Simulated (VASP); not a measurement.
# Sn7O16 (a cell with a defect) in VASP: single point with PBE

Aim: the single point of Sn7O16 (a cell with a defect) with PBE.

All numbers are computed with VASP 6.6.1; they aren't measurements. Logs are shortened: lines on timing, memory, paths and dates and some standing lists are left out, and cuts for length are marked.

### 1 The cell of the first run

The cell holds a defect, 23 atoms: a = 6.827 Å, b = 6.827 Å, c = 6.476 Å, α = 90.00°, β = 90.00°, γ = 90.00°.

### 2 Single point, PBE

Input file INCAR:

```
SYSTEM = Sn7O16
PREC = Accurate
ENCUT = 520
EDIFF = 1E-6
ISMEAR = -1
SIGMA = 0.01
LREAL = .False.
LASPH = .True.
NELM = 120
ALGO = Normal
ISIF = 2
LWAVE = .False.
LCHARG = .False.
GGA = PE
NBANDS = 114
NELECT = 198.0
GGA_COMPAT = .False.
```

Input file KPOINTS:

```
Automatic mesh
0
Gamma
  2 2 2
  0.5 0.5 0.5
```

Input file POSCAR:

```
Sn7O16
1.0
    4.8274600300      4.8274600300      0.0000000000
   -4.8274600300      4.8274600300      0.0000000000
    0.0000000000      0.0000000000      6.4759066800
Sn O
7 16
Direct
    0.0860438200      0.4995939900      0.2515636300
    0.4715813200      0.0029814600      0.2492310600
   -0.0065484000      0.0014336100      0.0029824800
    0.6061170400      0.5046366500      0.2557176800
   -0.0464304100      0.5001331100      0.7522070500
    0.5201762200     -0.0016183200      0.7484830600
   -0.0063455500     -0.0013759900      0.4976197700
    0.0110108000      0.8042118200      0.2485237600
    0.4208820500      0.2942269400      0.2496263700
    0.0115133100      0.1950714600      0.2521478200
    0.4177864400      0.7113604500      0.2490203400
    0.2909450800      0.0050039100     -0.0093776600
    0.8155111300      0.4947996800      0.0466570700
    0.1771183500      0.4999990500     -0.0360652800
    0.6972344200      0.0011115200      0.0381286700
   -0.0235111500      0.8104975600      0.7511103600
    0.5559532900      0.2769516300      0.7386369800
   -0.0226724800      0.1897866400      0.7494452500
    0.5544835700      0.7191634300      0.7536628400
    0.2911143000     -0.0008465800      0.5080010800
    0.8193004000      0.5032120000      0.4587049600
    0.1787801000      0.5003106800      0.5389315600
    0.6978145300     -0.0066099600      0.4593204000
```

Potentials or basis: VASP PAW PBE potentials, release 64 (Sn_d, O).

On the command line:

```sh
> cat potpaw_PBE.64/Sn_d/POTCAR potpaw_PBE.64/O/POTCAR > POTCAR
> mpirun -np 1 vasp_std > vasp.out
```

OUTCAR:

```text
SYSTEM = Sn7O16
   PREC = Accurate
   ENCUT = 520
   EDIFF = 1E-6
   ISMEAR = -1
   LREAL = .False.
   LASPH = .True.
   NELM = 120
   ISIF = 2
   GGA = PE
   NELECT = 198.0

 ion  position               nearest neighbor table
   1  0.086  0.500  0.252-  14 1.96  22 1.97  10 2.14   8 2.14  21 2.26  13 2.27   9 2.68  11 2.69
                             4 3.28   5 3.36   5 3.37   4 3.55
   2  0.472  0.003  0.249-   9 2.02  11 2.02  23 2.06  15 2.06  12 2.08  20 2.08   6 3.25   6 3.26
                             4 3.52   4 3.55   3 3.63   7 3.64
   3  0.993  0.001  0.003-  12 2.03  15 2.04   8 2.09  18 2.09  10 2.09  16 2.09   7 3.20   7 3.27
                             6 3.63   2 3.63
   4  0.606  0.505  0.256-  11 1.91   9 1.91  21 1.96  13 1.97   1 3.28   2 3.52   2 3.55   1 3.55

   5  0.954  0.500  0.752-  14 2.05  22 2.07  21 2.11  16 2.12  18 2.13  13 2.13   1 3.36   1 3.37

   6  0.520  0.998  0.748-  17 1.92  19 1.92  20 2.21  12 2.22  23 2.23  15 2.23   2 3.25   2 3.26
                             7 3.62   3 3.63
   7  0.994  0.999  0.498-  20 2.03  23 2.04  10 2.08  16 2.09  18 2.09   8 2.09   3 3.20   3 3.27
                             6 3.62   2 3.64
   8  0.011  0.804  0.249-   3 2.09   7 2.09   1 2.14
   9  0.421  0.294  0.250-   4 1.91   2 2.02   1 2.68
  10  0.012  0.195  0.252-   7 2.08   3 2.09   1 2.14
  11  0.418  0.711  0.249-   4 1.91   2 2.02   1 2.69
  12  0.291  0.005  0.991-   3 2.03   2 2.08   6 2.22
  13  0.816  0.495  0.047-   4 1.97   5 2.13   1 2.27
  14  0.177  0.500  0.964-   1 1.96   5 2.05
  15  0.697  0.001  0.038-   3 2.04   2 2.06   6 2.23
  16  0.976  0.810  0.751-   7 2.09   3 2.09   5 2.12
  17  0.556  0.277  0.739-   6 1.92
  18  0.977  0.190  0.749-   3 2.09   7 2.09   5 2.13
  19  0.554  0.719  0.754-   6 1.92
  20  0.291  0.999  0.508-   7 2.03   2 2.08   6 2.21
  21  0.819  0.503  0.459-   4 1.96   5 2.11   1 2.26
  22  0.179  0.500  0.539-   1 1.97   5 2.07
  23  0.698  0.993  0.459-   7 2.04   2 2.06   6 2.23

  LATTYP: Found a simple tetragonal cell.
 ALAT       =     6.8270594462
 C/A-ratio  =     0.9485645659

  Lattice vectors:

 A1 = (   4.8274600300,   4.8274600300,   0.0000000000)
 A2 = (  -4.8274600300,   4.8274600300,   0.0000000000)
 A3 = (   0.0000000000,   0.0000000000,   6.4759066800)

Analysis of symmetry for initial positions (statically):
=====================================================================
 Subroutine PRICEL returns:
 Original cell was already a primitive cell.

 Routine SETGRP: Setting up the symmetry group for a
 simple tetragonal supercell.

 Subroutine GETGRP returns: Found  1 space group operations
 (whereof  1 operations were pure point group operations)
 out of a pool of 16 trial point group operations.

The static configuration has the point symmetry C_1 .
[... 143 lines left out ...]
   TEBEG  =    0.0;   TEEND  =   0.0 temperature during run
   PSTRESS=    0.0 pullay stress
   NELECT =     198.0000    total number of electrons
   NUPDOWN=      -1.0000    fix difference up-down
   EMIN   =  10.00;   EMAX   =-10.00  energy-range for DOS
   EFERMI =   0.00;   METHOD = LEGACY
   ISMEAR =    -1;   SIGMA  =   0.01  broadening in eV -4-tet -1-fermi 0-gaus
   EFERMI_NEDOS =   21; number of points for ismear=-14 and -15
   IALGO  =     38    algorithm
   IMIX   =      4    mixing-type and parameters
     AMIX     =   0.40;   BMIX     =  1.00
     AMIX_MAG =   1.60;   BMIX_MAG =  1.00
  volume/ion in A,a.u.               =      13.12        88.56
  Fermi-wavevector in a.u.,A,eV,Ry     =   1.422462  2.688063 27.529991  2.023397
  Thomas-Fermi vector in A             =   2.543163
   LORBIT       =      0    0 simple, 1 ext, 2 COOP (PROOUT), +10 PAW based schemes
   GGA     = PE    functional components
   LHFCALC =     F    Hartree Fock is set to
   AEXX    =    0.0000 exact exchange contribution
   IVDW    =     0    specifies the selected vdW correction
   LEPSILON=     F    determine dielectric tensor
   LRPA    =     F    only Hartree local field effects (RPA)
 non-spin polarized calculation
  energy-cutoff  :      520.00
  volume of cell :      301.83
 maximum number of plane-waves:      8114
 NGX is ok and might be reduce to    50
   NGX = 25   NGY = 25   NGZ = 25

 number of electron     198.0000005 magnetization

 Free energy of the ion-electron system (eV)
  ---------------------------------------------------
  ext. energy  EPLUGINS =         0.00000000
  ---------------------------------------------------
  free energy    TOTEN  =      -111.50993082 eV

  energy without entropy =     -111.50993082  energy(sigma->0) =     -111.50993082

 E-fermi :   6.2467     XC(G=0): -10.7589

 val. band max:        5.9610296247   @ k =   0.2500   0.2500   0.2500
 cond. band min:       7.0424571987   @ k =  -0.2500  -0.2500   0.2500
 fundamental gap:      1.0814275741
 Fermi energy:         6.2467369245

 k-point     1 :       0.2500    0.2500    0.2500
  band No.  band energies     occupation
      1     -17.1231      2.00000
      2     -17.1116      2.00000
      3     -17.0506      2.00000
      4     -16.9363      2.00000
      5     -16.8962      2.00000
      6     -16.8288      2.00000
[... 445 lines left out ...]
    110      11.6523      0.00000
    111      12.2753      0.00000
 [bands above 111 left out]

------------------------ aborting loop because EDIFF is reached ----------------------------------------

  FORCE on cell =-STRESS in cart. coord.  units (eV):
  Direction    XX          YY          ZZ          XY          YZ          ZX
  --------------------------------------------------------------------------------------
  -------------------------------------------------------------------------------------
  Total       54.6101181     54.3936137     52.3290410     -0.1618856      0.4743974      0.1500063
  in kB      289.8783276    288.7290913    277.7700437     -0.8593118      2.5181694      0.7962550
  external PRESSURE =     285.4591542 kB  Pullay stress =       0.0000000 kB

 VOLUME and BASIS-vectors are now :
 -----------------------------------------------------------------------------
  energy-cutoff  :      520.00
  volume of cell :      301.83
      direct lattice vectors                 reciprocal lattice vectors
     4.827460030  4.827460030  0.000000000     0.103574136  0.103574136  0.000000000
    -4.827460030  4.827460030  0.000000000    -0.103574136  0.103574136  0.000000000
     0.000000000  0.000000000  6.475906680     0.000000000  0.000000000  0.154418532

 POSITION                                       TOTAL-FORCE (eV/Angst)
 -----------------------------------------------------------------------------------
     -1.99640      2.82714      1.62910         0.027112      0.044441      0.017336
      2.26215      2.29093      1.61400         0.004230     -0.007271     -0.006032
      4.78893      4.80277      0.01931         0.004080      0.004103      0.005457
      0.48989      5.36212      1.65600         0.007626     -0.045437      0.062621
      2.18895      7.01769      4.87122        -0.057430     -0.080207     -0.006895
     -2.30852      7.33078      4.84711        -0.002092     -0.031130      0.022534
[... 15 lines left out ...]
     -1.55218      3.27828      3.49007         0.021898      0.045631      0.018773
     -1.42688      8.16422      2.97452         0.005376     -0.010831      0.003781
 -----------------------------------------------------------------------------------
    total drift:                               -0.003220     -0.002963     -0.000766

  FREE ENERGIE OF THE ION-ELECTRON SYSTEM (eV)
  ---------------------------------------------------
  free  energy   TOTEN  =      -111.5099308233 eV

  energy  without entropy=     -111.5099308233  energy(sigma->0) =     -111.50993082
```

OSZICAR:

```text
N       E                     dE             d eps       ncg     rms          rms(c)
DAV:   1     0.368505437314E+04    0.36851E+04   -0.86762E+04  1066   0.263E+03
DAV:   2     0.792075440338E+03   -0.28930E+04   -0.27796E+04   952   0.864E+02
DAV:   3    -0.490834944904E+02   -0.84116E+03   -0.81441E+03  1014   0.326E+02
DAV:   4    -0.139236881520E+03   -0.90153E+02   -0.88752E+02  1088   0.119E+02
DAV:   5    -0.142586191137E+03   -0.33493E+01   -0.33229E+01  1072   0.234E+01    0.334E+01
DAV:   6    -0.110915603068E+03    0.31671E+02   -0.13221E+02  1480   0.892E+01    0.113E+01
DAV:   7    -0.111785840076E+03   -0.87024E+00   -0.15950E+01  1072   0.135E+01    0.720E+00
DAV:   8    -0.111613389164E+03    0.17245E+00   -0.27753E+00  1296   0.827E+00    0.221E+00
DAV:   9    -0.111500365972E+03    0.11302E+00   -0.56288E-01  1312   0.534E+00    0.473E-01
DAV:  10    -0.111507767713E+03   -0.74017E-02   -0.73837E-02  1032   0.124E+00    0.280E-01
DAV:  11    -0.111509501215E+03   -0.17335E-02   -0.10006E-02  1312   0.450E-01    0.206E-01
DAV:  12    -0.111509874394E+03   -0.37318E-03   -0.41552E-03  1256   0.350E-01    0.723E-02
DAV:  13    -0.111509911224E+03   -0.36831E-04   -0.58792E-04  1200   0.132E-01    0.238E-02
DAV:  14    -0.111509931420E+03   -0.20196E-04   -0.13992E-04  1168   0.530E-02    0.160E-02
DAV:  15    -0.111509930870E+03    0.55038E-06   -0.14252E-05  1304   0.221E-02    0.690E-03
DAV:  16    -0.111509930823E+03    0.46690E-07   -0.67954E-06  1016   0.138E-02
   1 F= -.11150993E+03 E0= -.11150993E+03  d E =-.171916E-12
```

It took 5 min on 1 thread of Oxide Virtual Turin-like, shared host; peak memory 0.35 GiB.

Results:

```
Free energy   : -111.5099 eV
Largest force : 0.161 eV/Å
```

Forces in eV/Å, atoms in the order of the input:
```
Sn   0.027  0.044  0.017
Sn   0.004 -0.007 -0.006
Sn   0.004  0.004  0.005
Sn   0.008 -0.045  0.063
Sn  -0.057 -0.080 -0.007
Sn  -0.002 -0.031  0.023
Sn   0.007 -0.004 -0.016
O    0.016 -0.012  0.008
O   -0.032 -0.056 -0.019
O   -0.041  0.014 -0.018
O   -0.052 -0.027 -0.027
O    0.068 -0.008 -0.030
O    0.008  0.065 -0.072
O    0.070  0.057 -0.036
O   -0.061  0.018 -0.025
O    0.025 -0.006  0.029
O   -0.077  0.133  0.050
O   -0.024 -0.009  0.007
O    0.088 -0.071 -0.022
O   -0.014 -0.003  0.035
O    0.006 -0.011  0.019
O    0.022  0.046  0.019
O    0.005 -0.011  0.004
```

Levels at points of the mesh, in eV from the Fermi level:
```tsv
k point	band 96	band 97	band 98	band 99	band 100	band 101	band 102	band 103
(0.25, 0.25, 0.25)	-0.71	-0.61	-0.32	-0.29	0.80	1.96	2.41	2.81
```

Caveat: the cell carries a net charge on a neutralising background, which shifts energy and pressure; the cell is charged against a uniform background, so pressure and absolute levels hang on convention; spin-orbit coupling is left out, which moves the levels of the heavy elements.
